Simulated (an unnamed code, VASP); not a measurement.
BN: VASP beside the unnamed code

```xyz
2
Lattice="0.0000 1.8048 1.8048 1.8048 0.0000 1.8048 1.8048 1.8048 0.0000" Properties=species:S:1:pos:R:3 pbc="T T T"
B     0.0000    0.0000    0.0000
N     0.9024    0.9024    0.9024
```

Alike in both runs: task single point; functional r2SCAN; k mesh 12 × 12 × 12; no spin polarisation.

|  | VASP | unnamed code |
| --- | --- | --- |
| version | VASP 6.6.1 | unnamed code |
| potentials or method | VASP PAW PBE potentials, release 64 (B, N) | plane waves, PAW |
| plane-wave cutoff (eV) | 520 | 500 |
| occupations | gaussian, width 0.01 eV | fixed |
| valence electrons in the cell | 8 | 8 |

```csv
,VASP,unnamed code,unnamed code less VASP
gap on the k mesh at the Fermi level (eV),4.98,5.00,+0.021
pressure (GPa),1.1,0.0,-1.12
```

VASP's potentials were made for PBE, not for r2SCAN.

How long it took:

|  | VASP | unnamed code |
| --- | --- | --- |
| wall time | not given | 2.6 s |
| run on | 1 core | 1 thread |
| processor | Intel Xeon Platinum 8488C (Sapphire Rapids) | Arm Neoverse V1 |
| launch command | `mpirun -np 1 vasp_std > vasp.out` | `dft run input.yaml --threads 1 --pin off --max-ram 2304MiB --backend cpu --events-out ev --progress --plain --runs-dir out` |

Each time is that of a single run on a shared host, so it is rough. A run may also have computed things that aren't shown. The unnamed code was a development build. These times show the scale of the cost.
